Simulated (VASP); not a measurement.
The system is ZrNbSe3.

```
Zr Nb Se
1.0
     4.68425    0.00000    0.00000
     0.00000    4.68425    0.00000
     0.00000    0.00000    4.68425
Zr Nb Se
1 1 3
Direct
  0.50000 0.50000 0.50000
  0.00000 0.00000 0.00000
  0.50000 0.00000 0.00000
  0.00000 0.00000 0.50000
  0.00000 0.50000 0.00000
```

The cell was generated, and may not be a known phase.

| Item | Value |
| --- | --- |
| Program | VASP 6.6.1 |
| Task | relaxation of cell and atoms |
| Functional | PBE |
| Potentials or basis | VASP PAW PBE potentials, release 64 (Zr_sv, Nb_sv, Se) |
| Cutoff | 600 eV |
| k mesh | 4 × 4 × 4 |
| Occupations | gaussian, width 0.1 eV |
| Spin | collinear spin |
| Starting moments | [1.7, 0.6, -0.06, -0.06, -0.06] μB |

At the start: pressure 21.9 GPa; volume 20.56 Å³/atom.

Where does the relaxation end?

Over 3 steps the energy falls by 254.5 meV/atom and the volume is 25.06 Å³/atom (+21.9 %); space group Pm-3m (No. 221, to 0.1 Å) before and after; moment 2.62 μB per cell.

Step by step:
```tsv
step	energy change (eV)	largest force (eV/Å)	pressure (GPa)	volume (Å³)
1	0.0000	0.0000	21.94	102.78
2	-0.3652	0.0000	-9.53	150.60
3	-1.2723	0.0000	-0.21	125.31
```

Final structure:
```yaml
crystal:
  lattice:
    - [5.00410, 0.00000, 0.00000]
    - [0.00000, 5.00410, 0.00000]
    - [0.00000, 0.00000, 5.00410]
  atoms:
    - { symbol: Zr, position: [0.50000, 0.50000, 0.50000] }
    - { symbol: Nb, position: [0.00000, 0.00000, 0.00000] }
    - { symbol: Se, position: [0.50000, 0.00000, 0.00000] }
    - { symbol: Se, position: [0.00000, 0.00000, 0.50000] }
    - { symbol: Se, position: [0.00000, 0.50000, 0.00000] }
```

Caveat: the volume moved by over 15 % at a fixed basis, so the end points are rough; the highest band is partly filled, so the run has too few bands.

The PBE cell relaxation behind this (5 atoms in its input) took 3.6 min on one MPI rank of Intel Xeon 6975P-C (Granite Rapids). Launch command: `mpirun -np 1 vasp_std > vasp.out`. The host was shared with other jobs, which can slow a run.
